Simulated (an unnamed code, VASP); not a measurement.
Two plane-wave programs on CdSe

```xyz
4
Lattice="4.4275 0.0000 0.0000 -2.2138 3.8344 0.0000 0.0000 0.0000 7.2182" Properties=species:S:1:pos:R:3 pbc="T T T"
Cd    0.0000    2.5562   -0.0034
Cd    2.2138    1.2781    3.6057
Se    0.0000    2.5562    2.7103
Se    2.2138    1.2781    6.3193
```

Change from the starting cell: hydrostatic strain +2.0%.

Alike in both runs: task single point; functional r2SCAN; k mesh 12 × 12 × 4; no spin polarisation.

|  | VASP | unnamed code |
| --- | --- | --- |
| version | VASP 6.6.1 | unnamed code |
| potentials or method | VASP PAW PBE potentials, release 64 (Cd, Se) | plane waves, PAW |
| plane-wave cutoff (eV) | 550 | 500 |
| occupations | gaussian, width 0.01 eV | fixed |
| valence electrons in the cell | 36 | 72 |

|  | VASP | unnamed code | unnamed code less VASP |
| --- | --- | --- | --- |
| gap on the k mesh at the Fermi level (eV) | 0.95 | 0.96 | +0.012 |
| pressure (GPa) | -2.5 | -2.7 | -0.16 |
| rms of the force components (eV/Å) | 0.002 | 0.003 | +0.0006 |

VASP's potentials were made for PBE, not for r2SCAN. Atom by atom the forces differ by 0.001 eV/Å (rms over components). VASP's potentials hold 36 valence electrons a cell and the unnamed code's 72, so a difference there can come from the potentials and not from the codes.

Run times:

- unnamed code: 18 s of wall time on 2 threads of an AMD EPYC 7R13 (Zen 3), started by `dft run input.yaml --threads 2 --pin off --max-ram 20275MiB --backend cpu --events-out ev --progress --plain --runs-dir out`.

Each run was timed once on a shared host, so it is rough. A time includes anything else that the run computed. The unnamed code was a development build. These times show the scale of the cost.
